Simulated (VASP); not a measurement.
Set up this calculation in VASP 6.6.1, as the native input.

* Task: relaxation of cell and atoms
* Functional: PBE
* Potentials or basis: VASP PAW PBE potentials, release 64 (Cs_sv, Tl_d, Au)
* Cutoff: 600 eV
* k mesh: 6 × 6 × 6
* Occupations: gaussian, width 0.1 eV
* Spin: no spin polarisation
* Dipole correction: no
* Further INCAR settings: ALGO = Fast; EDIFF = 1e-06; IBRION = 2; EDIFFG = -0.01; NSW = 100; ISIF = 3

The structure of CsTl3Au3 lies in POSCAR:

```
CsTl3Au3
1.0
    6.2771151674      0.0000000000      0.0000000000
    0.0000000000      6.2771151674      0.0000000000
    0.0000000000      0.0000000000      6.2771151674
Cs Tl Au
1 3 3
Direct
    0.5000000000      0.5000000000      0.5000000000
    0.0000000000      0.5000000000      0.5000000000
    0.5000000000      0.5000000000      0.0000000000
    0.5000000000      0.0000000000      0.5000000000
    0.0000000000      0.5000000000      0.0000000000
    0.5000000000      0.0000000000      0.0000000000
    0.0000000000      0.0000000000      0.5000000000
```

The cell was generated, and may not be a known phase.

One way to write it, as run:

INCAR

```
  PREC = Accurate
  ENCUT = 600
  EDIFF = 1E-6
  ISMEAR = 0
  SIGMA = 0.1
  LREAL = F
  LASPH = T
  NELM = 60
  ALGO = Fast
  ISIF = 3
  LWAVE = F
  LCHARG = F
  GGA = PE
  IBRION = 2
  NSW = 100
  EDIFFG = -0.01
```

KPOINTS

```
Automatic mesh
0
Gamma
  6 6 6
```

Potentials or basis: VASP PAW PBE potentials, release 64 (Cs_sv, Tl_d, Au).

Run with:

```console
$ cat potpaw_PBE.64/Cs_sv/POTCAR potpaw_PBE.64/Tl_d/POTCAR potpaw_PBE.64/Au/POTCAR > POTCAR
$ mpirun -np 1 vasp_std > vasp.out
```

Results of the run:

The relaxed volume is 35.58 Å³/atom, the relaxed cell is a = 6.292 Å, b = 6.292 Å, c = 6.292 Å, α = 90.00°, β = 90.00°, γ = 90.00° and the space group after relaxing (to 0.1 Å) is Pm-3m (No. 221). The energy gained by relaxing is 0.0 meV/atom. The ionic steps are 3 and the pressure after relaxing is 0.0 GPa. The band gap on the k mesh is zero (an odd number of electrons rules out a gap without spin polarisation).

Caveat: spin-orbit coupling is left out, which moves the levels of the heavy elements.

Run time: 11 min on 1 thread of Intel(R) Xeon(R) Platinum 8259CL CPU @ 2.50GHz (Skylake/Cascade Lake) (shared host), peak memory 0.54 GiB.
